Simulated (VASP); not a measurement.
Input of a VASP 6.6.1 run:

The input INCAR:

```
SYSTEM = CaB6
  ALGO = Normal
  EDIFF = 1E-6
  EDIFFG = -0.01
  ENCUT = 600
  GGA = PE
  IBRION = 2
  ISIF = 3
  ISMEAR = 0
  LASPH = .TRUE.
  LCHARG = .FALSE.
  LREAL = .FALSE.
  LWAVE = .FALSE.
  NELM = 60
  NSW = 100
  PREC = Accurate
  SIGMA = 0.01
```

KPOINTS

```
k-points
0
G
  8 8 8
  0 0 0
```

File POSCAR:

```
CaB6
1.0
    4.1384418300      0.0000000000      0.0000000000
    0.0000000000      4.1384418300      0.0000000000
    0.0000000000      0.0000000000      4.1384418300
Ca B
1 6
Direct
    0.0000000000      0.0000000000      0.0000000000
    0.2016845100      0.5000000000      0.5000000000
    0.5000000000      0.5000000000      0.7983154900
    0.5000000000      0.5000000000      0.2016845100
    0.5000000000      0.2016845100      0.5000000000
    0.5000000000      0.7983154900      0.5000000000
    0.7983154900      0.5000000000      0.5000000000
```

Potentials or basis: VASP PAW PBE potentials, release 64 (Ca_sv, B).

Command:

```bash
$ cat potpaw_PBE.64/Ca_sv/POTCAR potpaw_PBE.64/B/POTCAR > POTCAR
$ mpirun -np 1 vasp_std > vasp.out
```

Problem. Predict the relaxed cell.

Solution. a = 4.149 Å, b = 4.149 Å, c = 4.149 Å, α = 90.00°, β = 90.00°, γ = 90.00°.

Problem. What does it give for the band gap on the k mesh?

Solution. 0.07 eV (least direct gap 0.15 eV).

Problem. What does it give for the relaxed volume?

Solution. 10.20 Å³/atom.

Problem. Estimate the space group after relaxing (to 0.1 Å).

Solution. Pm-3m (No. 221).

The path:
| step | energy change (eV) | largest force (eV/Å) | pressure (GPa) | volume (Å³) |
| --- | --- | --- | --- | --- |
| 1 | 0.0000 | 0.0206 | 1.15 | 70.88 |
| 2 | -0.0011 | 0.0947 | -0.55 | 71.62 |
| 3 | -0.0017 | 0.0516 | 0.07 | 71.34 |
| 4 | -0.0015 | 0.0801 | -0.09 | 71.49 |
| 5 | -0.0018 | 0.0005 | 0.00 | 71.40 |

A k mesh can miss the band edges.

The PBE cell relaxation behind this (7 atoms in its input) took 2.6 min on one MPI rank of Intel Xeon Platinum 8259CL (Skylake/Cascade Lake). The host was shared, so the time is rough.
